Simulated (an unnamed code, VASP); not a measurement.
One calculation of BeCd2Te3, two programs

INCAR

```
SYSTEM = BeCd2Te3
PREC = Accurate
ENCUT = 600
EDIFF = 1E-7
ISMEAR = 0
SIGMA = 0.1
LREAL = .FALSE.
LASPH = .TRUE.
NELM = 120
ALGO = Normal
ISIF = 3
LWAVE = .FALSE.
LCHARG = .FALSE.
GGA = PE
IBRION = 2
NSW = 90
EDIFFG = -0.04
GGA_COMPAT = .FALSE.
NELMIN = 4
```

Contents of KPOINTS:

```
regular mesh
0
G
  3 3 4
  0 0 0
```

File POSCAR:

```
BeCd2Te3
1.0
    6.6213314400      0.0000000000      0.0000000000
   -3.3106657200      5.7342412400      0.0000000000
    0.0000000000      0.0000000000      4.5426472400
Be Cd Te
1 2 3
Direct
    0.0000000000      0.0000000000      0.0000000000
    0.3333333300      0.6666666700      0.5000000000
    0.6666666700      0.3333333300      0.5000000000
    0.5000000000      0.0000000000      0.5000000000
    0.0000000000      0.5000000000      0.5000000000
    0.5000000000      0.5000000000      0.5000000000
```

Input for the unnamed code:

```yaml
crystal:
  lattice:
    - [6.62133144, 0.0, 0.0]
    - [-3.31066572, 5.73424124, 0.0]
    - [0.0, 0.0, 4.54264724]
  atoms:
    - { symbol: Be, position: [0.0, 0.0, 0.0] }
    - { symbol: Cd, position: [0.33333333, 0.66666667, 0.5] }
    - { symbol: Cd, position: [0.66666667, 0.33333333, 0.5] }
    - { symbol: Te, position: [0.5, 0.0, 0.5] }
    - { symbol: Te, position: [0.0, 0.5, 0.5] }
    - { symbol: Te, position: [0.5, 0.5, 0.5] }
basis:
  ecutwfc: 420
kpoints:
  mp_grid: { grid: [3, 3, 4] }
hamiltonian:
  xc: pbe
scf:
  occupations: { method: gaussian, width: 0.1 }
  lower_state_search: "off"
output:
  forces: true
  stress: true
  eigenvalues: true
relax:
  adjacent_minimum: "off"
  f_tol: 0.04
  max_steps: 70
  cell: { stress_tol: 0.4 }
```

Alike in both runs: task relaxation of cell and atoms; functional PBE; k mesh 3 × 3 × 4; occupations gaussian, width 0.1 eV; no spin polarisation.

```csv
,VASP,unnamed code
version,VASP 6.6.1,unnamed code
potentials or method,"VASP PAW PBE potentials, release 64 (Be, Cd, Te)","scalar-relativistic, plane waves, PAW"
plane-wave cutoff (eV),600,420
valence electrons in the cell,44,90
```

|  | VASP | unnamed code | unnamed code less VASP |
| --- | --- | --- | --- |
| gap on the k mesh at the Fermi level, each at its own relaxed structure (eV) | none | none | - |
| relaxed volume (Å³/atom) | 44.31 | 44.13 | -0.184 |
| relaxed length of the cell vector where the two differ most in proportion (Å) | 9.691 | 9.676 | -0.0152 |

A gap of «none» marks a metal or a gap that the smearing closes. VASP's potentials hold 44 valence electrons a cell and the unnamed code's 90, so a difference there can come from the potentials and not from the codes.

The k mesh is coarse, so the values compare programs but aren't converged. Spin-orbit coupling is off throughout. Noted on VASP's run: the volume moved by over 15 %.

Cost of the runs:

|  | unnamed code | VASP |
| --- | --- | --- |
| wall time | 276 s | not given |
| run on | 1 thread | 1 core |
| processor | Intel Xeon at 2.5 GHz (Skylake/Cascade Lake) | Intel Xeon 6975P-C (Granite Rapids) |
| launch command | `dft run input.yaml --threads 1 --pin off --max-ram 2560MiB --backend cpu --events-out ev --progress --plain --runs-dir out` | `mpirun -np 1 vasp_std > vasp.out` |

Each time is that of a single run on a shared host, so it is rough. The unnamed code's time covers its whole relaxation, of 21 steps. The unnamed code was a development build.
